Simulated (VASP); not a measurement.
# SnO (P4/nmm) in VASP: a series of runs

The runs below take SnO through single point, with PBEsol.

All numbers are computed with VASP 6.6.1; they aren't measurements. Logs are shortened: lines on timing, memory, paths and dates and some standing lists are left out, and cuts for length are marked.

## (1) The cell of the first run

Symmetry: P4/nmm, No. 129, tetragonal system. The conventional cell has a = 3.612 Å, b = 3.612 Å, c = 4.124 Å, α = 90.00°, β = 90.00°, γ = 90.00°. Within 2.8 Å of Sn (site symmetry 4mm) lie 4 O at 2.15 Å. O (site symmetry -4m2) has 4 Sn at 2.15 Å and 4 O at 2.55 Å within 2.8 Å.

## (2) Single point, PBEsol

File INCAR:

```
SYSTEM = SnO
ALGO = Normal
EDIFF = 1E-7
ENCUT = 520
GGA = PS
ISIF = 2
ISMEAR = -1
LASPH = .True.
LCHARG = .False.
LREAL = .False.
LWAVE = .False.
NBANDS = 28
NELM = 60
PREC = Accurate
SIGMA = 0.05
```

File KPOINTS:

```
k-points
0
Gamma
  7 7 6
  0 0 0
```

File POSCAR:

```
SnO
1.0
    3.6118220516      0.0000000000      0.0000000000
    0.0000000000      3.6118220516      0.0000000000
    0.0000000000      0.0000000000      4.1239405346
Sn O
2 2
Direct
    0.5000000000      0.0000000000      0.7172497905
    0.0000000000      0.5000000000      0.2827502095
    0.0000000000      0.0000000000      0.0000000000
    0.5000000000      0.5000000000      0.0000000000
```

Potentials or basis: VASP PAW PBE potentials, release 64 (Sn_d, O).

Launch:

```sh
$ cat potpaw_PBE.64/Sn_d/POTCAR potpaw_PBE.64/O/POTCAR > POTCAR
$ mpirun -np 1 vasp_std > vasp.out
```

OUTCAR:

```text
SYSTEM = SnO
   EDIFF = 1E-7
   ENCUT = 520
   GGA = PS
   ISIF = 2
   ISMEAR = -1
   LASPH = .True.
   LREAL = .False.
   NELM = 60
   PREC = Accurate

 ion  position               nearest neighbor table
   1  0.500  0.000  0.717-   3 2.15   4 2.15   4 2.15   3 2.15   2 3.12   2 3.12   2 3.12   2 3.12
                             2 3.46   2 3.46   2 3.46   2 3.46
   2  0.000  0.500  0.283-   3 2.15   4 2.15   3 2.15   4 2.15   1 3.12   1 3.12   1 3.12   1 3.12
                             1 3.46   1 3.46   1 3.46   1 3.46
   3  0.000  0.000  0.000-   1 2.15   2 2.15   2 2.15   1 2.15
   4  0.500  0.500  0.000-   1 2.15   2 2.15   1 2.15   2 2.15

  LATTYP: Found a simple tetragonal cell.
 ALAT       =     3.6118220516
 C/A-ratio  =     1.1417895111

  Lattice vectors:

 A1 = (   3.6118220516,   0.0000000000,   0.0000000000)
 A2 = (   0.0000000000,   3.6118220516,   0.0000000000)
 A3 = (   0.0000000000,   0.0000000000,   4.1239405346)

Analysis of symmetry for initial positions (statically):
=====================================================================
 Subroutine PRICEL returns:
 Original cell was already a primitive cell.

 Routine SETGRP: Setting up the symmetry group for a
 simple tetragonal supercell.

 Subroutine GETGRP returns: Found 16 space group operations
 (whereof  8 operations were pure point group operations)
 out of a pool of 16 trial point group operations.

The static configuration has the point symmetry D_2d.
 The point group associated with its full space group is D_4h.

Analysis of symmetry for dynamics (positions and initial velocities):
=====================================================================
 Subroutine PRICEL returns:
 Original cell was already a primitive cell.

 Routine SETGRP: Setting up the symmetry group for a
 simple tetragonal supercell.

 Subroutine GETGRP returns: Found 16 space group operations
 (whereof  8 operations were pure point group operations)
 out of a pool of 16 trial point group operations.

The dynamic configuration has the point symmetry D_2d.
 The point group associated with its full space group is D_4h.

 Subroutine INISYM returns: Found 16 space group operations
 (whereof  8 operations are pure point group operations),
 and found     1 'primitive' translations

----------------------------------------------------------------------------------------

                                     Primitive cell

  volume of cell :      53.7979

  direct lattice vectors                    reciprocal lattice vectors
     3.611822052  0.000000000  0.000000000     0.276868568  0.000000000  0.000000000
     0.000000000  3.611822052  0.000000000     0.000000000  0.276868568  0.000000000
     0.000000000  0.000000000  4.123940535     0.000000000  0.000000000  0.242486523

  length of vectors
     3.611822052  3.611822052  4.123940535     0.276868568  0.276868568  0.242486523

  position of ions in fractional coordinates (direct lattice)
     0.500000000  0.000000000  0.717249790
     0.000000000  0.500000000  0.282750210
     0.000000000  0.000000000  0.000000000
     0.500000000  0.500000000  0.000000000

  ion indices of the primitive-cell ions
   primitive index   ion index
                 1           1
                 2           2
                 3           3
                 4           4

----------------------------------------------------------------------------------------

 KPOINTS: k-points

Automatic generation of k-mesh.
 Grid dimensions read from file:
 generate k-points for:    7    7    6

 Generating k-lattice:

  Cartesian coordinates                     Fractional coordinates (reciprocal lattice)
     0.039552653  0.000000000  0.000000000     0.142857143  0.000000000  0.000000000
     0.000000000  0.039552653  0.000000000     0.000000000  0.142857143  0.000000000
     0.000000000  0.000000000  0.040414420     0.000000000  0.000000000  0.166666667

  Length of vectors
     0.039552653  0.039552653  0.040414420

  Shift w.r.t. Gamma in fractional coordinates (k-lattice)
     0.000000000  0.000000000  0.000000000

 Subroutine IBZKPT returns following result:
 ===========================================

 Found     40 irreducible k-points:

 Following reciprocal coordinates:
            Coordinates               Weight
  0.000000  0.000000  0.000000      1.000000
  0.142857  0.000000  0.000000      4.000000
  0.285714  0.000000  0.000000      4.000000
  0.428571  0.000000  0.000000      4.000000
  0.142857  0.142857  0.000000      4.000000
  0.285714  0.142857  0.000000      8.000000
[... 16 lines left out ...]
  0.285714  0.000000  0.333333      8.000000
  0.428571  0.000000  0.333333      8.000000
 [... further k-points ...]
   k-points           NKPTS =     40   k-points in BZ     NKDIM =     40   number of bands    NBANDS=     28
   number of dos      NEDOS =    301   number of ions     NIONS =      4
   total plane-waves  NPLWV =  25088
   dimension x,y,z NGX =    28 NGY =   28 NGZ =   32
   dimension x,y,z NGXF=    56 NGYF=   56 NGZF=   64
   ions per type =               2   2
   NGX,Y,Z   is equivalent  to a cutoff of  12.89, 12.89, 12.90 a.u.
   NGXF,Y,Z  is equivalent  to a cutoff of  25.78, 25.78, 25.80 a.u.
 SYSTEM =  SnO
   PREC   = accura    normal or accurate (medium, high low for compatibility)
   ISTART =      0    job   : 0-new  1-cont  2-samecut
   ICHARG =      2    charge: 1-file 2-atom 10-const
   ISPIN  =      1    spin polarized calculation?
   LNONCOLLINEAR =      F non collinear calculations
   LSORBIT =      F    spin-orbit coupling
   LASPH  =      T    aspherical Exc in radial PAW
   ENCUT  =  520.0 eV  38.22 Ry    6.18 a.u.   6.72  6.72  7.67*2*pi/ulx,y,z
   NELM   =     60;   NELMIN=  2; NELMDL= -5     # of ELM steps
   EDIFF  = 0.1E-06   stopping-criterion for ELM
   LREAL  =      F    real-space projection
   EDIFFG = 0.1E-05   stopping-criterion for IOM
   NSW    =      0    number of steps for IOM
   IBRION =     -1    ionic relax: 0-MD 1-quasi-New 2-CG
   NFREE  =      0    steps in history (QN), initial steepest desc. (CG)
   ISIF   =      2    stress and relaxation
   ISYM   =      2    0-nonsym 1-usesym 2-fastsym
   POTIM  = 0.5000    time-step for ionic-motion
   TEBEG  =    0.0;   TEEND  =   0.0 temperature during run
   PSTRESS=    0.0 pullay stress
   NELECT =      40.0000    total number of electrons
   NUPDOWN=      -1.0000    fix difference up-down
   EMIN   =  10.00;   EMAX   =-10.00  energy-range for DOS
   EFERMI =   0.00;   METHOD = LEGACY
   ISMEAR =    -1;   SIGMA  =   0.05  broadening in eV -4-tet -1-fermi 0-gaus
   EFERMI_NEDOS =   21; number of points for ismear=-14 and -15
   IALGO  =     38    algorithm
   IMIX   =      4    mixing-type and parameters
     AMIX     =   0.40;   BMIX     =  1.00
     AMIX_MAG =   1.60;   BMIX_MAG =  1.00
  volume/ion in A,a.u.               =      13.45        90.76
  Fermi-wavevector in a.u.,A,eV,Ry     =   1.483109  2.802670 29.927551  2.199613
  Thomas-Fermi vector in A             =   2.596812
   LORBIT       =      0    0 simple, 1 ext, 2 COOP (PROOUT), +10 PAW based schemes
   GGA     = PS    functional components
   LHFCALC =     F    Hartree Fock is set to
   AEXX    =    0.0000 exact exchange contribution
   IVDW    =     0    specifies the selected vdW correction
   LEPSILON=     F    determine dielectric tensor
   LRPA    =     F    only Hartree local field effects (RPA)
 non-spin polarized calculation
  energy-cutoff  :      520.00
  volume of cell :       53.80
 maximum number of plane-waves:      1462
 NGX is ok and might be reduce to    28

 number of electron      39.9999993 magnetization

 Free energy of the ion-electron system (eV)
  ---------------------------------------------------
  ext. energy  EPLUGINS =         0.00000000
  ---------------------------------------------------
  free energy    TOTEN  =       -23.52070703 eV

  energy without entropy =      -23.51533037  energy(sigma->0) =      -23.51801870

 E-fermi :  10.6431     XC(G=0): -12.0079

 val. band max:       10.5481805704   @ k =   0.4286   0.4286   0.0000
 cond. band min:      10.6840128992   @ k =   0.0000   0.0000   0.3333
 fundamental gap:      0.1358323289
 Fermi energy:        10.6430912181

 k-point     1 :       0.0000    0.0000    0.0000
  band No.  band energies     occupation
      1     -11.9739      2.00000
      2     -11.3529      2.00000
      3     -11.3529      2.00000
      4     -11.2880      2.00000
      5     -11.2589      2.00000
      6     -11.2417      2.00000
[... 20 lines left out ...]
     27      17.8370      0.00000
     28      17.8370      0.00000

 k-point     2 :       0.1429    0.0000    0.0000
  band No.  band energies     occupation
      1     -11.9547      2.00000
      2     -11.3582      2.00000
      3     -11.3551      2.00000
      4     -11.3393      2.00000
      5     -11.2630      2.00000
      6     -11.2577      2.00000
[... 20 lines left out ...]
     27      17.8819      0.00000
     28      18.9734      0.00000

 k-point     3 :       0.2857    0.0000    0.0000
  band No.  band energies     occupation
      1     -11.9072      2.00000
      2     -11.5833      2.00000
      3     -11.3521      2.00000
      4     -11.3029      2.00000
      5     -11.2521      2.00000
      6     -11.2376      2.00000
[... 20 lines left out ...]
     27      18.5053      0.00000
     28      20.8507      0.00000

 k-point     4 :       0.4286    0.0000    0.0000
  band No.  band energies     occupation
      1     -11.8409      2.00000
      2     -11.7409      2.00000
      3     -11.3192      2.00000
      4     -11.2722      2.00000
      5     -11.2596      2.00000
      6     -11.2433      2.00000
[... 20 lines left out ...]
     27      19.1047      0.00000
     28      19.1518      0.00000

 k-point     5 :       0.1429    0.1429    0.0000
  band No.  band energies     occupation
      1     -11.9411      2.00000
      2     -11.4782      2.00000
      3     -11.3682      2.00000
      4     -11.3167      2.00000
      5     -11.2491      2.00000
      6     -11.2411      2.00000
[... 20 lines left out ...]
     27      19.1559      0.00000
     28      19.1907      0.00000

 k-point     6 :       0.2857    0.1429    0.0000
  band No.  band energies     occupation
      1     -11.9103      2.00000
      2     -11.6563      2.00000
      3     -11.3574      2.00000
      4     -11.2692      2.00000
      5     -11.2499      2.00000
      6     -11.2216      2.00000
[... 463 lines left out ...]
      5     -11.2846      2.00000
      6     -11.2277      2.00000
[... 20 lines left out ...]
     27      20.3648      0.00000
     28      20.3648      0.00000

 k-point    22 :       0.1429    0.0000    0.3333
  band No.  band energies     occupation
      1     -11.8816      2.00000
      2     -11.4929      2.00000
      3     -11.3177      2.00000
      4     -11.3137      2.00000
      5     -11.2282      2.00000
      6     -11.2261      2.00000
[... 20 lines left out ...]
     27      19.8860      0.00000
     28      20.4441      0.00000

 k-point    23 :       0.2857    0.0000    0.3333
  band No.  band energies     occupation
      1     -11.8922      2.00000
      2     -11.7136      2.00000
      3     -11.3475      2.00000
      4     -11.2759      2.00000
      5     -11.2720      2.00000
      6     -11.2172      2.00000
[... 20 lines left out ...]
     27      20.4417      0.00000
     28      21.1563      0.00000

 k-point    24 :       0.4286    0.0000    0.3333
  band No.  band energies     occupation
      1     -11.8941      2.00000
      2     -11.8459      2.00000
      3     -11.3523      2.00000
      4     -11.3263      2.00000
      5     -11.2373      2.00000
      6     -11.2170      2.00000
[... 20 lines left out ...]
     27      20.5953      0.00000
     28      21.1770      0.00000

 [... further k-points ...]

------------------------ aborting loop because EDIFF is reached ----------------------------------------

  FORCE on cell =-STRESS in cart. coord.  units (eV):
  Direction    XX          YY          ZZ          XY          YZ          ZX
  --------------------------------------------------------------------------------------
  -------------------------------------------------------------------------------------
  Total        6.8689030      6.8689030      6.9038277      0.0000000     -0.0000000      0.0000000
  in kB      204.5657304    204.5657304    205.6058390      0.0000000     -0.0000000      0.0000000
  external PRESSURE =     204.9124333 kB  Pullay stress =       0.0000000 kB

 VOLUME and BASIS-vectors are now :
 -----------------------------------------------------------------------------
  energy-cutoff  :      520.00
  volume of cell :       53.80
      direct lattice vectors                 reciprocal lattice vectors
     3.611822052  0.000000000  0.000000000     0.276868568  0.000000000  0.000000000
     0.000000000  3.611822052  0.000000000     0.000000000  0.276868568  0.000000000
     0.000000000  0.000000000  4.123940535     0.000000000  0.000000000  0.242486523

 POSITION                                       TOTAL-FORCE (eV/Angst)
 -----------------------------------------------------------------------------------
      1.80591      0.00000      2.95790        -0.000000     -0.000000     -0.104276
      0.00000      1.80591      1.16605         0.000000     -0.000000      0.104276
      0.00000      0.00000      0.00000         0.000000      0.000000      0.000000
      1.80591      1.80591      0.00000         0.000000     -0.000000      0.000000
 -----------------------------------------------------------------------------------
    total drift:                                0.000000      0.000000      0.000000

  FREE ENERGIE OF THE ION-ELECTRON SYSTEM (eV)
  ---------------------------------------------------
  free  energy   TOTEN  =       -23.5207070317 eV

  energy  without entropy=      -23.5153303660  energy(sigma->0) =      -23.51801870
```

Wall time 31 s (1 thread of Intel Xeon 6975P-C (Granite Rapids), shared host); peak memory 0.19 GiB.

Results:

```
Free energy            : -23.5207 eV
Pressure               : 20.5 GPa
Largest force          : 0.104 eV/Å
Band gap on the k mesh : zero (bands 20 and 21 overlap by 1.38 eV)
```

Forces on the atoms (eV/Å):
```
Sn   0.000  0.000 -0.104
Sn   0.000  0.000  0.104
O    0.000  0.000  0.000
O    0.000  0.000  0.000
```

Caveat: the cell stands under pressure; the PAW data sets were made with another functional, which shifts forces and pressure a little; spin-orbit coupling is left out, which moves the levels of the heavy elements.

[end of part 1 of 2]

The gap in the log of VASP goes by the Fermi energy; the results here count the filled bands.